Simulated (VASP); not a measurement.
# LiNbO3 (R-3c) in VASP: a series of runs

Runs on LiNbO3. Level: LDA. Tasks: single point.

Everything below comes from runs of VASP 6.6.1. Logs are shortened: lines on timing, memory, paths and dates and some standing lists are left out, and cuts for length are marked.

## Step 1: The cell of the first run

The structure is trigonal, space group R-3c (No. 167). Conventional cell: a = 5.244 Å, b = 5.244 Å, c = 12.947 Å, α = 90.00°, β = 90.00°, γ = 120.00°. Within 2.5 Å of Li (site symmetry 32) lie 3 O at 1.87 Å. Nb (site symmetry -3) has 6 O at 2.01 Å within 2.7 Å. Within 2.5 Å of O (site symmetry 2) lie 1 Li at 1.87 Å and 2 Nb at 2.01 Å.

## Step 2: Single point, LDA

The input, INCAR:

```
PREC = Accurate
ENCUT = 750
EDIFF = 1E-6
ISMEAR = 0
SIGMA = 0.05
LREAL = False
LASPH = True
NELM = 120
ALGO = Normal
ISIF = 2
LWAVE = False
LCHARG = False
NBANDS = 45
GGA_COMPAT = False
```

The input, KPOINTS:

```
regular mesh
0
Gamma
  6 6 6
```

The input, POSCAR:

```
LiNbO3
1.0
    2.6218769150      1.5137413427      4.3156094021
   -2.6218769150      1.5137413427      4.3156094021
    0.0000000000     -3.0274826853      4.3156094021
Li Nb O
2 2 6
Direct
    0.2500000000      0.2500000000      0.2500000000
    0.7500000000      0.7500000000      0.7500000000
    0.0000000000      0.0000000000      0.0000000000
    0.5000000000      0.5000000000      0.5000000000
    0.1059039385      0.3940960615      0.7500000000
    0.7500000000      0.1059039385      0.3940960615
    0.3940960615      0.7500000000      0.1059039385
    0.8940960615      0.6059039385      0.2500000000
    0.2500000000      0.8940960615      0.6059039385
    0.6059039385      0.2500000000      0.8940960615
```

Potentials or basis: VASP PAW LDA potentials, release 64 (Li_sv, Nb_sv, O).

The run is started by

```sh
cat potpaw_LDA.64/Li_sv/POTCAR potpaw_LDA.64/Nb_sv/POTCAR potpaw_LDA.64/O/POTCAR > POTCAR
mpirun -np 1 vasp_std > vasp.out
```

OUTCAR:

```text
PREC = Accurate
   ENCUT = 750
   EDIFF = 1E-6
   ISMEAR = 0
   LREAL = False
   LASPH = True
   NELM = 120
   ISIF = 2

 ion  position               nearest neighbor table
   1  0.250  0.250  0.250-   8 1.87   9 1.87  10 1.87
   2  0.750  0.750  0.750-   5 1.87   6 1.87   7 1.87
   3  0.000  0.000  0.000-   7 2.01  10 2.01   9 2.01   6 2.01   5 2.01   8 2.01
   4  0.500  0.500  0.500-   6 2.01   9 2.01   7 2.01  10 2.01   5 2.01   8 2.01
   5  0.106  0.394  0.750-   2 1.87   3 2.01   4 2.01
   6  0.750  0.106  0.394-   2 1.87   4 2.01   3 2.01
   7  0.394  0.750  0.106-   2 1.87   3 2.01   4 2.01
   8  0.894  0.606  0.250-   1 1.87   3 2.01   4 2.01
   9  0.250  0.894  0.606-   1 1.87   4 2.01   3 2.01
  10  0.606  0.250  0.894-   1 1.87   3 2.01   4 2.01

  LATTYP: Found a trigonal (rhomboedric) cell.
 ALAT       =     5.2716350330
 COS(alpha) =     0.5052749237

  Lattice vectors:

 A1 = (   2.6218769150,   1.5137413427,   4.3156094021)
 A2 = (  -2.6218769150,   1.5137413427,   4.3156094021)
 A3 = (   0.0000000000,  -3.0274826853,   4.3156094021)

Analysis of symmetry for initial positions (statically):
=====================================================================
 Subroutine PRICEL returns:
 Original cell was already a primitive cell.

 Routine SETGRP: Setting up the symmetry group for a
 trigonal (rhombohedral) supercell.

 Subroutine GETGRP returns: Found 12 space group operations
 (whereof  6 operations were pure point group operations)
 out of a pool of 12 trial point group operations.

The static configuration has the point symmetry S_6 .
 The point group associated with its full space group is D_3d.

Analysis of symmetry for dynamics (positions and initial velocities):
=====================================================================
 Subroutine PRICEL returns:
 Original cell was already a primitive cell.

 Routine SETGRP: Setting up the symmetry group for a
 trigonal (rhombohedral) supercell.

 Subroutine GETGRP returns: Found 12 space group operations
 (whereof  6 operations were pure point group operations)
 out of a pool of 12 trial point group operations.

The dynamic configuration has the point symmetry S_6 .
 The point group associated with its full space group is D_3d.

 Subroutine INISYM returns: Found 12 space group operations
 (whereof  6 operations are pure point group operations),
 and found     1 'primitive' translations

[... 111 lines left out ...]
   LREAL  =      F    real-space projection
   EDIFFG = 0.1E-04   stopping-criterion for IOM
   NSW    =      0    number of steps for IOM
   IBRION =     -1    ionic relax: 0-MD 1-quasi-New 2-CG
   NFREE  =      0    steps in history (QN), initial steepest desc. (CG)
   ISIF   =      2    stress and relaxation
   ISYM   =      2    0-nonsym 1-usesym 2-fastsym
   POTIM  = 0.5000    time-step for ionic-motion
   TEBEG  =    0.0;   TEEND  =   0.0 temperature during run
   PSTRESS=    0.0 pullay stress
   NELECT =      68.0000    total number of electrons
   NUPDOWN=      -1.0000    fix difference up-down
   EMIN   =  10.00;   EMAX   =-10.00  energy-range for DOS
   EFERMI =   0.00;   METHOD = LEGACY
   ISMEAR =     0;   SIGMA  =   0.05  broadening in eV -4-tet -1-fermi 0-gaus
   EFERMI_NEDOS =   21; number of points for ismear=-14 and -15
   IALGO  =     38    algorithm
   IMIX   =      4    mixing-type and parameters
     AMIX     =   0.40;   BMIX     =  1.00
     AMIX_MAG =   1.60;   BMIX_MAG =  1.00
  volume/ion in A,a.u.               =      10.28        69.35
  Fermi-wavevector in a.u.,A,eV,Ry     =   1.426566  2.695820 27.689107  2.035092
  Thomas-Fermi vector in A             =   2.546830
   LORBIT       =      0    0 simple, 1 ext, 2 COOP (PROOUT), +10 PAW based schemes
   GGA     = CA    functional components
   LHFCALC =     F    Hartree Fock is set to
   AEXX    =    0.0000 exact exchange contribution
   IVDW    =     0    specifies the selected vdW correction
   LEPSILON=     F    determine dielectric tensor
   LRPA    =     F    only Hartree local field effects (RPA)
 non-spin polarized calculation
 Gauss-broadening in eV      SIGMA  =   0.05
  energy-cutoff  :      750.00
  volume of cell :      102.77
 maximum number of plane-waves:      4808
   NGX = 23   NGY = 23   NGZ = 23

 number of electron      68.0000001 magnetization

 Free energy of the ion-electron system (eV)
  ---------------------------------------------------
  ext. energy  EPLUGINS =         0.00000000
  ---------------------------------------------------
  free energy    TOTEN  =       -86.85043378 eV

  energy without entropy =      -86.85043378  energy(sigma->0) =      -86.85043378

 E-fermi :   4.4584     XC(G=0): -11.5593

 val. band max:        4.0959672604   @ k =   0.0000   0.0000   0.0000
 cond. band min:       6.2238235898   @ k =   0.0000   0.0000   0.0000
 fundamental gap:      2.1278563294
 Fermi energy:         4.4583692109

 k-point     1 :       0.0000    0.0000    0.0000
  band No.  band energies     occupation
      1     -50.4244      2.00000
      2     -50.4066      2.00000
      3     -37.4291      2.00000
      4     -37.4256      2.00000
      5     -26.8117      2.00000
      6     -26.8117      2.00000
[... 1141 lines left out ...]
     44      13.3687      0.00000
     45      13.9870      0.00000

 [... further k-points ...]
[... 5 lines left out ...]
  --------------------------------------------------------------------------------------
  -------------------------------------------------------------------------------------
  Total       -8.5355951     -8.5355951      0.6279196      0.0000000      0.0000000      0.0000000
  in kB     -133.0721079   -133.0721079      9.7894275      0.0000000      0.0000000      0.0000000
  external PRESSURE =     -85.4515961 kB  Pullay stress =       0.0000000 kB

 VOLUME and BASIS-vectors are now :
 -----------------------------------------------------------------------------
  energy-cutoff  :      750.00
  volume of cell :      102.77
      direct lattice vectors                 reciprocal lattice vectors
     2.621876915  1.513741343  4.315609402     0.190703079  0.110102474  0.077238995
    -2.621876915  1.513741343  4.315609402    -0.190703079  0.110102474  0.077238995
     0.000000000 -3.027482685  4.315609402     0.000000000 -0.220204948  0.077238995

 POSITION                                       TOTAL-FORCE (eV/Angst)
 -----------------------------------------------------------------------------------
      0.00000      0.00000      3.23671         0.000000     -0.000000      0.000000
      0.00000      0.00000      9.71012         0.000000     -0.000000      0.000000
      0.00000      0.00000      0.00000         0.000000     -0.000000      0.000000
      0.00000      0.00000      6.47341         0.000000     -0.000000      0.000000
     -0.75560     -1.51374      5.39451         1.156074     -0.000000     -0.000000
      1.68874      0.10250      5.39451        -0.578037      1.001190      0.000000
     -0.93314      1.41124      5.39451        -0.578037     -1.001190      0.000000
      0.75560      1.51374      7.55232        -1.156074     -0.000000      0.000000
     -1.68874     -0.10250      7.55232         0.578037     -1.001190      0.000000
      0.93314     -1.41124      7.55232         0.578037      1.001190      0.000000
 -----------------------------------------------------------------------------------
    total drift:                               -0.000000     -0.000000     -0.000000

  FREE ENERGIE OF THE ION-ELECTRON SYSTEM (eV)
  ---------------------------------------------------
  free  energy   TOTEN  =       -86.8504337812 eV

  energy  without entropy=      -86.8504337812  energy(sigma->0) =      -86.85043378
```

stdout:

```text
POSCAR found type information on POSCAR LiNbO
 POSCAR found :  3 types and      10 ions
 scaLAPACK will be used
 LDA part: xc-table for (Slater(with rela. corr.)+CA(PZ))
 , standard interpolation
 POSCAR, INCAR and KPOINTS ok, starting setup
 FFT: planning ... GRIDC
 FFT: planning ... GRID_SOFT
 FFT: planning ... GRID
 WAVECAR not read
 entering main loop
```

Run time: 9.1 min. Hardware: 1 thread of Oxide Virtual Turin-like, shared host; peak memory 0.35 GiB.

Results:

```
Free energy            : -86.8504 eV
Pressure               : -8.5 GPa
Largest force          : 1.156 eV/Å
Band gap on the k mesh : 2.13 eV
```

Forces on the atoms (eV/Å):
```
Li   0.000  0.000  0.000
Li   0.000  0.000  0.000
Nb   0.000  0.000  0.000
Nb   0.000  0.000  0.000
O    1.156  0.000  0.000
O   -0.578  1.001  0.000
O   -0.578 -1.001  0.000
O   -1.156  0.000  0.000
O    0.578 -1.001  0.000
O    0.578  1.001  0.000
```

Levels at points of the mesh, in eV from the valence-band top:
| k point | band 31 | band 32 | band 33 | band 34 | band 35 | band 36 | band 37 | band 38 |
| --- | --- | --- | --- | --- | --- | --- | --- | --- |
| (0.00, 0.00, 0.00) | -0.67 | -0.36 | -0.36 | 0.00 | 2.13 | 2.35 | 2.35 | 4.02 |
| (0.50, 0.00, 0.00) | -0.55 | -0.55 | -0.38 | -0.38 | 3.70 | 3.70 | 3.75 | 3.75 |
| (0.50, 0.50, 0.00) | -1.21 | -0.87 | -0.85 | -0.33 | 2.21 | 2.82 | 3.21 | 3.95 |
| (0.50, 0.50, 0.50) | -0.70 | -0.70 | -0.70 | -0.70 | 3.33 | 3.33 | 3.97 | 3.97 |

Caveat: the cell differs from its parent crystal (atoms shifted along a free coordinate, c/a of the conventional cell at fixed volume 2.4690); the stress differs along the axes, from -13 to 1 GPa; forces of over 1 eV/Å act on the atoms, so gaps and moduli don't describe the material at rest. A k mesh can miss the band edges.

## Step 3: Single point, LDA

The input, INCAR:

```
SYSTEM = LiNbO3
  PREC = Accurate
  ENCUT = 750
  EDIFF = 1E-6
  ISMEAR = 0
  SIGMA = 0.05
  LREAL = .FALSE.
  LASPH = .TRUE.
  NELM = 120
  ALGO = Normal
  ISIF = 2
  LWAVE = .FALSE.
  LCHARG = .FALSE.
  GGA = CA
  NBANDS = 45
  GGA_COMPAT = .FALSE.
```

The input, KPOINTS:

```
Automatic mesh
0
G
  6 6 6
  0 0 0
```

Edit POSCAR of step 2 so:

```diff
@@ -2,5 +2,5 @@
 1.0
-    2.6218769150      1.5137413427      4.3156094021
-   -2.6218769150      1.5137413427      4.3156094021
-    0.0000000000     -3.0274826853      4.3156094021
+    2.7601133587      1.5935521907      3.8941519341
+   -2.7601133587      1.5935521907      3.8941519341
+    0.0000000000     -3.1871043813      3.8941519341
 Li Nb O
```

Potentials or basis: VASP PAW LDA potentials, release 64 (Li_sv, Nb_sv, O).

The run is started by

```sh
cat potpaw_LDA.64/Li_sv/POTCAR potpaw_LDA.64/Nb_sv/POTCAR potpaw_LDA.64/O/POTCAR > POTCAR
mpirun -np 1 vasp_std > vasp.out
```

It took 8.7 min on 1 thread of Oxide Virtual Turin-like, shared host; peak memory 0.35 GiB.

It converged, with:

```yaml
Free_energy: -84.9937 eV
Pressure: -12.3 GPa
Largest_force: 1.397 eV/Å
Band_gap_on_the_k_mesh: 1.18 eV
```

Forces on the atoms (eV/Å):
```
Li   0.000  0.000  0.000
Li   0.000  0.000  0.000
Nb   0.000  0.000  0.000
Nb   0.000  0.000  0.000
O    1.397  0.000  0.000
O   -0.698  1.210  0.000
O   -0.698 -1.210  0.000
O   -1.397  0.000  0.000
O    0.698 -1.210  0.000
O    0.698  1.210  0.000
```

Stress tensor (GPa, compression positive):
```
-26.19   0.00   0.00
  0.00 -26.19   0.00
  0.00   0.00  15.54
```

Levels at points of the mesh, in eV from the valence-band top:
```
           k point  band 31  band 32  band 33  band 34  band 35  band 36  band 37  band 38
(0.00, 0.00, 0.00)    -0.96    -0.26    -0.26     0.00     1.18     1.97     1.97     3.55
(0.50, 0.00, 0.00)    -0.54    -0.54    -0.50    -0.50     2.82     2.82     3.28     3.28
(0.50, 0.50, 0.00)    -1.37    -1.22    -1.12    -0.17     1.57     2.08     2.54     3.54
(0.50, 0.50, 0.50)    -1.03    -1.03    -0.99    -0.99     2.18     2.18     3.31     3.31
```

Caveat: the cell differs from its parent crystal (atoms shifted along a free coordinate, c/a of the conventional cell at fixed volume 2.1163); the stress differs along the axes, from -26 to 16 GPa; forces of over 1 eV/Å act on the atoms, so gaps and moduli don't describe the material at rest.

## Step 4: Single point, LDA (10.28 Å³/atom, c/a of the conventional cell at fixed volume 2.8217)

The input, INCAR:

```
SYSTEM = LiNbO3
PREC = Accurate
ENCUT = 750
EDIFF = 1E-6
ISMEAR = 0
SIGMA = 0.05
LREAL = .False.
LASPH = .True.
NELM = 120
ALGO = Normal
ISIF = 2
LWAVE = .False.
LCHARG = .True.
GGA = CA
LELF = .True.
LVHAR = .True.
NBANDS = 45
GGA_COMPAT = .False.
```

The input, KPOINTS:

```
regular mesh
0
Gamma
  6 6 6
  0 0 0
```

The input, POSCAR:

```
LiNbO3
1.0
    2.5077392861      1.4478439519      4.7173919624
   -2.5077392861      1.4478439519      4.7173919624
    0.0000000000     -2.8956879037      4.7173919624
Li Nb O
2 2 6
Direct
    0.2500000000      0.2500000000      0.2500000000
    0.7500000000      0.7500000000      0.7500000000
    0.0000000000      0.0000000000      0.0000000000
    0.5000000000      0.5000000000      0.5000000000
    0.1254179676      0.3745820324      0.7500000000
    0.7500000000      0.1254179676      0.3745820324
    0.3745820324      0.7500000000      0.1254179676
    0.8745820324      0.6254179676      0.2500000000
    0.2500000000      0.8745820324      0.6254179676
    0.6254179676      0.2500000000      0.8745820324
```

The run is started by

```sh
cat potpaw_LDA.64/Li_sv/POTCAR potpaw_LDA.64/Nb_sv/POTCAR potpaw_LDA.64/O/POTCAR > POTCAR
mpirun -np 1 vasp_std > vasp.out
```

Wall time 12 min (1 thread of Oxide Virtual Turin-like, shared host); peak memory 0.37 GiB.

The run converged. Its results:

```
Free energy            : -87.2433 eV
Pressure               : 0.4 GPa
Largest force          : 0.066 eV/Å
Band gap on the k mesh : 2.49 eV (least direct gap 2.63 eV)
```

Forces in eV/Å, atoms in the order of the input:
```
Li   0.000  0.000  0.000
Li   0.000  0.000  0.000
Nb   0.000  0.000  0.000
Nb   0.000  0.000  0.000
O   -0.066  0.000  0.000
O    0.033 -0.057  0.000
O    0.033  0.057  0.000
O    0.066  0.000  0.000
O   -0.033  0.057  0.000
O   -0.033 -0.057  0.000
```

Stress tensor (GPa, compression positive):
```
 4.11  0.00  0.00
 0.00  4.11  0.00
 0.00  0.00 -7.17
```

Levels at points of the mesh, in eV from the valence-band top:
| k point | band 32 | band 33 | band 34 | band 35 | band 36 | band 37 |
| --- | --- | --- | --- | --- | --- | --- |
| (0.00, 0.00, 0.00) | -0.21 | -0.10 | -0.10 | 2.53 | 2.53 | 2.97 |
| (0.50, 0.00, 0.00) | -0.39 | -0.27 | -0.27 | 4.11 | 4.11 | 4.22 |
| (0.50, 0.50, 0.00) | -0.49 | -0.39 | -0.28 | 2.49 | 3.66 | 4.06 |
| (0.50, 0.50, 0.50) | -0.22 | -0.22 | -0.22 | 4.51 | 4.51 | 4.54 |

Caveat: the cell differs from its parent crystal (c/a of the conventional cell at fixed volume 2.8217); the stress differs along the axes, from -7 to 4 GPa. A k mesh can miss the band edges.

## Step 5: Summary

```tsv
cell	gap on the mesh (eV)	pressure (GPa)	largest force (eV/Å)
a = 5.272 Å, angles 59.7°, 10 atoms, atomic positions A	2.13	-8.5	1.16
a = 5.032 Å, angles 66.5°, 10 atoms, atomic positions A	1.18	-12.3	1.40
a = 5.535 Å, angles 53.9°, 10 atoms, atomic positions B	2.49	0.4	0.07
```

Alike in all rows: task single point; level LDA; potentials or basis VASP PAW LDA potentials, release 64 (Li_sv, Nb_sv, O); no spin polarisation; k mesh 6 × 6 × 6; cutoff (eV) 750; smearing gaussian 0.05 eV.

Caveats: forces of over 1 eV/Å act on the atoms, so gaps and moduli don't describe the material at rest (at least some runs); the stress differs along the axes, from -13 to 1 GPa (at least some runs); the stress differs along the axes, from -26 to 16 GPa (at least some runs); the stress differs along the axes, from -7 to 4 GPa (at least some runs).

Absolute energies hang on the potentials; compare differences alone.
